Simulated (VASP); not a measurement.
Runs of VASP 6.6.1 on WC. The structure is that of space group P-6m2 (No. 187), or close to it. The cells are those of the table. 

```tsv
cell	gap on the mesh (eV)	pressure (GPa)	largest force (eV/Å)
a = 2.901, b = 2.901, c = 2.829 Å, angles 89.3, 90.0, 120.0°, 2 atoms	none	9.7	0.01
a = 2.901, b = 2.901, c = 2.829 Å, angles 88.8, 90.0, 120.0°, 2 atoms	none	9.9	0.02
a = 2.901, b = 2.901, c = 2.829 Å, angles 88.3, 90.0, 120.0°, 2 atoms	none	10.2	0.04
a = 2.901, b = 2.901, c = 2.829 Å, angles 89.8, 90.0, 120.0°, 2 atoms	none	(a)	-
```

Alike in all rows: task single point; level PBE; potentials or basis VASP PAW PBE potentials, release 64 (W_sv, C); no spin polarisation; k mesh 18 × 18 × 16; cutoff (eV) 520; smearing gaussian 0.15 eV.

**Question.** Estimate the missing entries.

**Answer.** (a) 9.6.

Caveats: the cell stands under pressure; spin-orbit coupling is left out, which moves the levels of the heavy elements.

A k mesh can miss the band edges, and the runs leave out spin-orbit coupling on W.

A gap of «none» marks levels without a gap at the run's occupations.

Timing: 4 timed runs behind this (PBE single point; inputs of 2 atoms) took 1.7 to 2 min of wall time each, on one MPI rank of Intel Xeon 6975P-C (Granite Rapids). Launch command: `mpirun -np 1 vasp_std > vasp.out`. The hosts were shared with other jobs, which can slow a run.
